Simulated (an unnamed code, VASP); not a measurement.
# Si in VASP and in the unnamed code

Contents of INCAR:

```
PREC     = Accurate       # precision mode
ENCUT    = 520            # plane-wave cutoff, eV
EDIFF    = 1E-6           # SCF threshold, eV
ISMEAR   = 0              # smearing method
SIGMA    = 0.03           # smearing width, eV
LREAL    = F              # projectors in reciprocal space
LASPH    = T              # aspherical terms in the spheres
NELM     = 100            # most SCF steps
ALGO     = Normal         # electronic algorithm
ISIF     = 2              # what is computed and relaxed
LWAVE    = F              # write WAVECAR
LCHARG   = T              # write CHGCAR
LELF     = T              # ELF
LVHAR    = T            
NBANDS   = 16             # bands
```

The input KPOINTS:

```
regular mesh
0
Gamma
  12 12 6
```

The input POSCAR:

```
Si
1.0
    4.0291929185      0.0000000000      0.0000000000
   -2.0145964593      3.4893834241      0.0000000000
    0.0000000000      0.0000000000      5.5985635602
Si
4
Direct
    0.3333333333      0.6666666667      0.0725769780
    0.6666666667      0.3333333333      0.5725769780
    0.3333333333      0.6666666667      0.4274230220
    0.6666666667      0.3333333333      0.9274230220
```

Input for the unnamed code:

```yaml
crystal:
  lattice:
    - [4.0291929185, 0.0, 0.0]
    - [-2.0145964593, 3.4893834241, 0.0]
    - [0.0, 0.0, 5.5985635602]
  atoms:
    - { symbol: Si, position: [0.3333333333, 0.6666666667, 0.072576978] }
    - { symbol: Si, position: [0.6666666667, 0.3333333333, 0.572576978] }
    - { symbol: Si, position: [0.3333333333, 0.6666666667, 0.427423022] }
    - { symbol: Si, position: [0.6666666667, 0.3333333333, 0.927423022] }
basis:
  ecutwfc: 420
kpoints:
  mp_grid: { grid: [12, 12, 6] }
hamiltonian:
  xc: lda
  pseudopotentials: { kind: paw, paw: { folder: soft_1 } }
scf:
  occupations: { method: gaussian, width: 0.03 }
output:
  forces: true
  stress: true
  eigenvalues: true
```

Alike in both runs: task single point; functional LDA; k mesh 12 × 12 × 6; occupations gaussian, width 0.03 eV; no spin polarisation.

```csv
,VASP,unnamed code
version,VASP 6.6.1,unnamed code
potentials or method,"VASP PAW LDA potentials, release 64 (Si), cutoff 520 eV","scalar-relativistic, plane waves, PAW"
valence electrons in the cell,16,16
```

```tsv
	VASP	unnamed code	unnamed code less VASP
gap on the k mesh at the Fermi level (eV)	none	none	-
pressure (GPa)	10.0	10.0	0.00
traceless stress, the component that is largest in VASP (GPa)	45.95	46.01	+0.057
rms of the force components (eV/Å)	3.693	3.710	+0.0170
```

LDA's correlation is that of Perdew and Zunger in VASP and of Perdew and Wang (1992) in the unnamed code. Atom by atom the forces differ by 0.017 eV/Å (rms over components). A gap of «none» marks a metal or a gap that the smearing closes.

Cost of the runs:

- unnamed code: 4.4 s of wall time on 2 threads of an Arm Neoverse N1, started by `dft run input.yaml --threads 2 --pin off --max-ram 4096MiB --backend cpu --events-out ev --progress --plain --runs-dir out`.

Each time is that of a single run on a host shared with other jobs, which can slow it. A run may also have computed things that aren't shown. The unnamed code was a development build.
